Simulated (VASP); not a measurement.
**Cs: single point with PBEsol**

The system is Cs.

```xyz
2
Lattice="6.1543 0.0000 0.0000 0.0000 6.1543 0.0000 0.0000 0.0000 6.1543" Properties=species:S:1:pos:R:3 pbc="T T T"
Cs    0.0000    0.0000    0.0000
Cs    3.0772    3.0772    3.0772
```

* Program: VASP 6.6.1
* Task: single point
* Functional: PBEsol
* Potentials or basis: VASP PAW PBE potentials, release 64 (Cs_sv)
* Cutoff: 500 eV
* k mesh: 4 × 4 × 4
* Occupations: fermi-dirac, width 0.0816 eV
* Spin: no spin polarisation

The pressure is -0.1 GPa and the band gap on the k mesh is zero (bands 9 and 10 overlap by 1.44 eV).

Levels at points of the mesh, in eV from the Fermi level:
| k point | band 7 | band 8 | band 9 | band 10 | band 11 | band 12 |
| --- | --- | --- | --- | --- | --- | --- |
| (0.00, 0.00, 0.00) | -10.53 | -10.53 | -1.62 | 0.72 | 0.72 | 2.54 |
| (0.50, 0.00, 0.00) | -10.58 | -10.58 | -0.41 | -0.41 | 1.60 | 1.60 |
| (0.50, 0.50, 0.00) | -10.53 | -10.53 | 0.09 | 0.09 | 0.91 | 0.91 |
| (0.50, 0.50, 0.50) | -10.59 | -10.59 | 1.04 | 1.04 | 1.04 | 1.04 |

Run time: 33 s on 1 thread of Intel(R) Xeon(R) Processor (Emerald Rapids) (shared host), peak memory 0.31 GiB.

Caveat: the PAW data sets were made with another functional, which shifts forces and pressure a little; spin-orbit coupling is left out, which moves the levels of the heavy elements.
